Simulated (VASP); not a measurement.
# Ag in VASP: single point with PBE

Aim: the single point of Ag with PBE.

Everything below comes from runs of VASP 6.6.1. Logs are shortened: lines on timing, memory, paths and dates and some standing lists are left out, and cuts for length are marked.

### 1 The cell of the first run

The cell holds a slab with vacuum, 5 atoms: a = 3.302 Å, b = 3.302 Å, c = 22.605 Å, α = 90.00°, β = 90.00°, γ = 90.00°.

### 2 Single point, PBE

INCAR reads:

```
SYSTEM = Ag
ALGO = Normal
DIPOL = 0.5 0.5 0.500
EDIFF = 1E-6
ENCUT = 400
GGA = PE
GGA_COMPAT = .FALSE.
IDIPOL = 3
ISIF = 2
ISMEAR = -1
LASPH = .TRUE.
LCHARG = .FALSE.
LDIPOL = .TRUE.
LREAL = .FALSE.
LWAVE = .FALSE.
NBANDS = 36
NELM = 120
NELMDL = -8
PREC = Accurate
SIGMA = 0.08
```

KPOINTS reads:

```
k-points
0
G
  12 12 1
  0 0 0
```

POSCAR reads:

```
Ag
1.0
    3.3024347713      0.0000000000      0.0000000000
    0.0000000000      3.3024347713      0.0000000000
    0.0000000000      0.0000000000     22.6049000000
Ag
5
Direct
    0.0000000000      0.0000000000      0.3570152182
    0.5000000000      0.5000000000      0.4274715942
    0.0000000000      0.0000000000      0.4999999999
    0.5000000000      0.5000000000      0.5725284060
    0.0000000000      0.0000000000      0.6429847818
```

Potentials or basis: VASP PAW PBE potentials, release 64 (Ag).

Started as:

```
cat potpaw_PBE.64/Ag/POTCAR > POTCAR
mpirun -np 1 vasp_std > vasp.out
```

OUTCAR:

```text
SYSTEM = Ag
   EDIFF = 1E-6
   ENCUT = 400
   GGA = PE
   ISIF = 2
   ISMEAR = -1
   LASPH = .TRUE.
   LREAL = .FALSE.
   NELM = 120
   NELMDL = -8
   PREC = Accurate

 ion  position               nearest neighbor table
   1  0.000  0.000  0.357-   2 2.83   2 2.83   2 2.83   2 2.83   3 3.23
   2  0.500  0.500  0.427-   1 2.83   1 2.83   1 2.83   1 2.83   3 2.85   3 2.85   3 2.85   3 2.85
                             4 3.28
   3  0.000  0.000  0.500-   2 2.85   2 2.85   2 2.85   2 2.85   4 2.85   4 2.85   4 2.85   4 2.85
                             1 3.23   5 3.23
   4  0.500  0.500  0.573-   5 2.83   5 2.83   5 2.83   5 2.83   3 2.85   3 2.85   3 2.85   3 2.85
                             2 3.28
   5  0.000  0.000  0.643-   4 2.83   4 2.83   4 2.83   4 2.83   3 3.23

  LATTYP: Found a simple tetragonal cell.
 ALAT       =     3.3024347713
 C/A-ratio  =     6.8449194505

  Lattice vectors:

 A1 = (   3.3024347713,   0.0000000000,   0.0000000000)
 A2 = (   0.0000000000,   3.3024347713,   0.0000000000)
 A3 = (   0.0000000000,   0.0000000000,  22.6049000000)

Analysis of symmetry for initial positions (statically):
=====================================================================
 Subroutine PRICEL returns:
 Original cell was already a primitive cell.

 Routine SETGRP: Setting up the symmetry group for a
 simple tetragonal supercell.

 Subroutine GETGRP returns: Found 16 space group operations
 (whereof 16 operations were pure point group operations)
 out of a pool of 16 trial point group operations.

The static configuration has the point symmetry D_4h.

Analysis of symmetry for dynamics (positions and initial velocities):
=====================================================================
 Subroutine PRICEL returns:
 Original cell was already a primitive cell.

 Routine SETGRP: Setting up the symmetry group for a
 simple tetragonal supercell.

 Subroutine GETGRP returns: Found 16 space group operations
 (whereof 16 operations were pure point group operations)
 out of a pool of 16 trial point group operations.

The dynamic configuration has the point symmetry D_4h.

 Subroutine INISYM returns: Found 16 space group operations
 (whereof 16 operations are pure point group operations),
 and found     1 'primitive' translations

----------------------------------------------------------------------------------------

                                     Primitive cell

  volume of cell :     246.5307

  direct lattice vectors                    reciprocal lattice vectors
     3.302434771  0.000000000  0.000000000     0.302806889  0.000000000  0.000000000
     0.000000000  3.302434771  0.000000000     0.000000000  0.302806889  0.000000000
     0.000000000  0.000000000 22.604900000     0.000000000  0.000000000  0.044238196

  length of vectors
     3.302434771  3.302434771 22.604900000     0.302806889  0.302806889  0.044238196

  position of ions in fractional coordinates (direct lattice)
     0.000000000  0.000000000  0.357015218
     0.500000000  0.500000000  0.427471594
     0.000000000  0.000000000  0.500000000
     0.500000000  0.500000000  0.572528406
     0.000000000  0.000000000  0.642984782

  ion indices of the primitive-cell ions
   primitive index   ion index
                 1           1
                 2           2
                 3           3
                 4           4
                 5           5

----------------------------------------------------------------------------------------

 KPOINTS: k-points

Automatic generation of k-mesh.
 Grid dimensions read from file:
 generate k-points for:   12   12    1

 Generating k-lattice:

  Cartesian coordinates                     Fractional coordinates (reciprocal lattice)
     0.025233907  0.000000000  0.000000000     0.083333333  0.000000000  0.000000000
     0.000000000  0.025233907  0.000000000     0.000000000  0.083333333  0.000000000
     0.000000000  0.000000000  0.044238196     0.000000000  0.000000000  1.000000000

  Length of vectors
     0.025233907  0.025233907  0.044238196

  Shift w.r.t. Gamma in fractional coordinates (k-lattice)
     0.000000000  0.000000000  0.000000000

 Subroutine IBZKPT returns following result:
 ===========================================

 Found     28 irreducible k-points:

 Following reciprocal coordinates:
            Coordinates               Weight
  0.000000  0.000000  0.000000      1.000000
  0.083333  0.000000  0.000000      4.000000
  0.166667  0.000000  0.000000      4.000000
  0.250000  0.000000  0.000000      4.000000
  0.333333  0.000000  0.000000      4.000000
  0.416667  0.000000  0.000000      4.000000
[... 16 lines left out ...]
  0.333333  0.333333  0.000000      4.000000
  0.416667  0.333333  0.000000      8.000000
 [... further k-points ...]
   k-points           NKPTS =     28   k-points in BZ     NKDIM =     28   number of bands    NBANDS=     36
   number of dos      NEDOS =    301   number of ions     NIONS =      5
   total plane-waves  NPLWV =  86400
   dimension x,y,z NGX =    24 NGY =   24 NGZ =  150
   dimension x,y,z NGXF=    48 NGYF=   48 NGZF=  300
   ions per type =               5
   NGX,Y,Z   is equivalent  to a cutoff of  12.08, 12.08, 11.03 a.u.
   NGXF,Y,Z  is equivalent  to a cutoff of  24.16, 24.16, 22.06 a.u.
 SYSTEM =  Ag
   PREC   = accura    normal or accurate (medium, high low for compatibility)
   ISTART =      0    job   : 0-new  1-cont  2-samecut
   ICHARG =      2    charge: 1-file 2-atom 10-const
   ISPIN  =      1    spin polarized calculation?
   LNONCOLLINEAR =      F non collinear calculations
   LSORBIT =      F    spin-orbit coupling
   LASPH  =      T    aspherical Exc in radial PAW
   ENCUT  =  400.0 eV  29.40 Ry    5.42 a.u.   5.39  5.39 36.86*2*pi/ulx,y,z
   NELM   =    120;   NELMIN=  2; NELMDL= -8     # of ELM steps
   EDIFF  = 0.1E-05   stopping-criterion for ELM
   LREAL  =      F    real-space projection
   EDIFFG = 0.1E-04   stopping-criterion for IOM
   NSW    =      0    number of steps for IOM
   IBRION =     -1    ionic relax: 0-MD 1-quasi-New 2-CG
   NFREE  =      0    steps in history (QN), initial steepest desc. (CG)
   ISIF   =      2    stress and relaxation
   ISYM   =      2    0-nonsym 1-usesym 2-fastsym
   POTIM  = 0.5000    time-step for ionic-motion
   TEBEG  =    0.0;   TEEND  =   0.0 temperature during run
   PSTRESS=    0.0 pullay stress
   NELECT =      55.0000    total number of electrons
   NUPDOWN=      -1.0000    fix difference up-down
   EMIN   =  10.00;   EMAX   =-10.00  energy-range for DOS
   EFERMI =   0.00;   METHOD = LEGACY
   ISMEAR =    -1;   SIGMA  =   0.08  broadening in eV -4-tet -1-fermi 0-gaus
   EFERMI_NEDOS =   21; number of points for ismear=-14 and -15
   IALGO  =     38    algorithm
   IMIX   =      4    mixing-type and parameters
     AMIX     =   0.40;   BMIX     =  1.00
     AMIX_MAG =   1.60;   BMIX_MAG =  1.00
  volume/ion in A,a.u.               =      49.31       332.73
  Fermi-wavevector in a.u.,A,eV,Ry     =   0.992900  1.876308 13.413300  0.985850
  Thomas-Fermi vector in A             =   2.124744
   LORBIT       =      0    0 simple, 1 ext, 2 COOP (PROOUT), +10 PAW based schemes
   GGA     = PE    functional components
   LHFCALC =     F    Hartree Fock is set to
   AEXX    =    0.0000 exact exchange contribution
   IVDW    =     0    specifies the selected vdW correction
   LEPSILON=     F    determine dielectric tensor
   LRPA    =     F    only Hartree local field effects (RPA)
 non-spin polarized calculation
  energy-cutoff  :      400.00
  volume of cell :      246.53
 maximum number of plane-waves:      4523
 NGX is ok and might be reduce to    24

 dipolmoment           0.000000      0.000000      0.000000 electrons x Angstroem

 number of electron      55.0000033 magnetization

 dipolmoment           0.000000      0.000000     -0.000000 electrons x Angstroem

 Free energy of the ion-electron system (eV)
  ---------------------------------------------------
  ext. energy  EPLUGINS =         0.00000000
  ---------------------------------------------------
  free energy    TOTEN  =       -12.26927426 eV

  energy without entropy =      -12.23727044  energy(sigma->0) =      -12.25327235

 E-fermi :   0.2954     XC(G=0):  -5.1147

 val. band max:        0.2643877995   @ k =   0.5000   0.3333   0.0000
 cond. band min:       0.3416779199   @ k =   0.0833   0.0000   0.0000
 fundamental gap:      0.0772901203
 Fermi energy:         0.2954219131

 k-point     1 :       0.0000    0.0000    0.0000
  band No.  band energies     occupation
      1      -6.6665      2.00000
      2      -5.6255      2.00000
      3      -5.5454      2.00000
      4      -5.4661      2.00000
      5      -5.1029      2.00000
      6      -4.7555      2.00000
[... 28 lines left out ...]
     35       7.5021      0.00000
     36       7.7196      0.00000

 k-point     2 :       0.0833    0.0000    0.0000
  band No.  band energies     occupation
      1      -6.5647      2.00000
      2      -5.5816      2.00000
      3      -5.4998      2.00000
      4      -5.4312      2.00000
      5      -5.0770      2.00000
      6      -4.7286      2.00000
[... 28 lines left out ...]
     35       6.8772      0.00000
     36       7.6111      0.00000

 k-point     3 :       0.1667    0.0000    0.0000
  band No.  band energies     occupation
      1      -6.2775      2.00000
      2      -5.4810      2.00000
      3      -5.4068      2.00000
      4      -5.3507      2.00000
      5      -4.9865      2.00000
      6      -4.8258      2.00000
[... 28 lines left out ...]
     35       6.0664      0.00000
     36       6.8244      0.00000
[... 742 lines left out ...]
 k-point    23 :       0.3333    0.3333    0.0000
  band No.  band energies     occupation
      1      -5.3700      2.00000
      2      -5.2461      2.00000
      3      -5.1507      2.00000
      4      -4.9959      2.00000
      5      -4.9814      2.00000
      6      -4.8577      2.00000
[... 28 lines left out ...]
     35       6.7404      0.00000
     36       6.8476      0.00000

 k-point    24 :       0.4167    0.3333    0.0000
  band No.  band energies     occupation
      1      -5.4367      2.00000
      2      -5.3296      2.00000
      3      -5.1686      2.00000
      4      -5.0617      2.00000
      5      -4.9876      2.00000
      6      -4.8844      2.00000
[... 28 lines left out ...]
     35       6.8384      0.00000
     36       7.2573      0.00000

 [... further k-points ...]

------------------------ aborting loop because EDIFF is reached ----------------------------------------

 vacuum level on the upper side and lower side of the slab       (xc-potential included)        -0.154        -0.154

  FORCE on cell =-STRESS in cart. coord.  units (eV):
  Direction    XX          YY          ZZ          XY          YZ          ZX
  --------------------------------------------------------------------------------------
  -------------------------------------------------------------------------------------
  Total       -1.3783926     -1.3783926     -0.2802791      0.0000000      0.0000000     -0.0000000
  in kB       -8.9580281     -8.9580281     -1.8215046      0.0000000      0.0000000     -0.0000000
  external PRESSURE =      -6.5791869 kB  Pullay stress =       0.0000000 kB

 VOLUME and BASIS-vectors are now :
 -----------------------------------------------------------------------------
  energy-cutoff  :      400.00
  volume of cell :      246.53
      direct lattice vectors                 reciprocal lattice vectors
     3.302434771  0.000000000  0.000000000     0.302806889  0.000000000  0.000000000
     0.000000000  3.302434771  0.000000000     0.000000000  0.302806889  0.000000000
     0.000000000  0.000000000 22.604900000     0.000000000  0.000000000  0.044238196

 POSITION                                       TOTAL-FORCE (eV/Angst)
 -----------------------------------------------------------------------------------
      0.00000      0.00000      8.07029         0.000000      0.000000      0.002614
      1.65122      1.65122      9.66295         0.000000      0.000000      0.006368
      0.00000      0.00000     11.30245         0.000000      0.000000      0.000000
      1.65122      1.65122     12.94195        -0.000000     -0.000000     -0.006368
      0.00000      0.00000     14.53461         0.000000      0.000000     -0.002614
 -----------------------------------------------------------------------------------
    total drift:                                0.000000     -0.000000     -0.000002

  FREE ENERGIE OF THE ION-ELECTRON SYSTEM (eV)
  ---------------------------------------------------
  free  energy   TOTEN  =       -12.2692742636 eV

  energy  without entropy=      -12.2372704353  energy(sigma->0) =      -12.25327235

 vacuum level on the upper side and lower side of the slab         4.202         4.202
```

Run time: 5.1 min. Hardware: 1 thread of Intel Xeon (Emerald Rapids), shared host; peak memory 0.34 GiB.

Results:

```yaml
Free_energy: -12.2693 eV
Largest_force: 0.006 eV/Å
Band_gap_on_the_k_mesh: zero (an odd number of electrons rules out a gap without spin polarisation)
```

Forces on the atoms (eV/Å):
```
Ag   0.000  0.000  0.003
Ag   0.000  0.000  0.006
Ag   0.000  0.000  0.000
Ag   0.000  0.000 -0.006
Ag   0.000  0.000 -0.003
```

Levels at points of the mesh, in eV from the Fermi level:
| k point | band 26 | band 27 | band 28 | band 29 | band 30 | band 31 |
| --- | --- | --- | --- | --- | --- | --- |
| (0.00, 0.00, 0.00) | -2.98 | -2.85 | -2.16 | -0.07 | 2.07 | 3.68 |
| (0.50, 0.00, 0.00) | -1.62 | -1.53 | -0.85 | -0.28 | 0.56 | 2.09 |
| (0.50, 0.50, 0.00) | 0.86 | 0.86 | 2.88 | 2.88 | 3.93 | 4.03 |

The gap in the log of VASP goes by the Fermi energy; the results here count the filled bands.